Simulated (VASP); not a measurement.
Here is a VASP 6.6.1 calculation.

INCAR

```
SYSTEM = SrMg2ZnSb2
ALGO     = Normal         ! electronic algorithm
EDIFF    = 1E-6           ! SCF threshold, eV
ENCUT    = 520            ! plane-wave cutoff, eV
GGA      = PE             ! functional
GGA_COMPAT= .FALSE.      
ISIF     = 2              ! what is computed and relaxed
ISMEAR   = -1             ! smearing method
ISPIN    = 2              ! spin polarisation
LASPH    = .TRUE.         ! aspherical terms in the spheres
LCHARG   = .FALSE.        ! write CHGCAR
LORBIT   = 11             ! projections on sites
LREAL    = .FALSE.        ! projectors in reciprocal space
LWAVE    = .FALSE.        ! write WAVECAR
MAGMOM   = 0 0 0 0 0 0    ! initial moments
NBANDS   = 31             ! bands
NELM     = 200            ! most SCF steps
PREC     = Accurate       ! precision mode
SIGMA    = 0.01           ! smearing width, eV
```

KPOINTS

```
Automatic mesh
0
Gamma
  4 4 2
  0.5 0 0.5
```

File POSCAR:

```
SrMg2ZnSb2
1.0
    5.0406940000     -0.0049570000      0.0047040000
   -2.5246400000      4.3209140000     -0.0093780000
    0.0078370000     -0.0135150000      8.3797260000
Mg Sb Sr Zn
2 2 1 1
Direct
    0.3546840000      0.6767460000      0.6312760000
    0.6652110000      0.3446680000      0.3648980000
    0.3335730000      0.6643050000      0.2633900000
    0.6637890000      0.3238860000      0.7410260000
    0.9917680000      0.9992480000      0.9900860000
    0.8775190000      0.9292010000      0.4334210000
```

Potentials or basis: VASP PAW PBE potentials, release 64 (Mg, Sb, Sr_sv, Zn).

Command:

```console
$ cat potpaw_PBE.64/Mg/POTCAR potpaw_PBE.64/Sb/POTCAR potpaw_PBE.64/Sr_sv/POTCAR potpaw_PBE.64/Zn/POTCAR > POTCAR
$ mpirun -np 1 vasp_std > vasp.out
```

**Question.** What does it give for the pressure?

**Answer.** -2.1 GPa.

**Question.** What does it give for the net moment?

**Answer.** 0.00 μB per cell.

**Question.** Estimate the band gap on the k mesh.

**Answer.** 0.45 eV.

Forces on the atoms (eV/Å):
```
Mg  -0.383 -0.314  0.029
Mg  -0.021 -0.526  0.056
Sb  -0.628 -0.246 -0.362
Sb   0.027  0.142 -0.171
Sr   0.069 -0.005  0.021
Zn   0.935  0.949  0.428
```

Caveat: spin-orbit coupling is left out, which moves the levels of the heavy elements; a shifted mesh leaves out Γ, where band edges can lie; forces of over 1 eV/Å act on the atoms, so gaps and moduli don't describe the material at rest. A k mesh can miss the band edges.

The PBE single point behind this (6 atoms in its input) took 3.9 min of wall time on one MPI rank of Intel Xeon (Emerald Rapids). The host was shared with other jobs, which can slow a run.
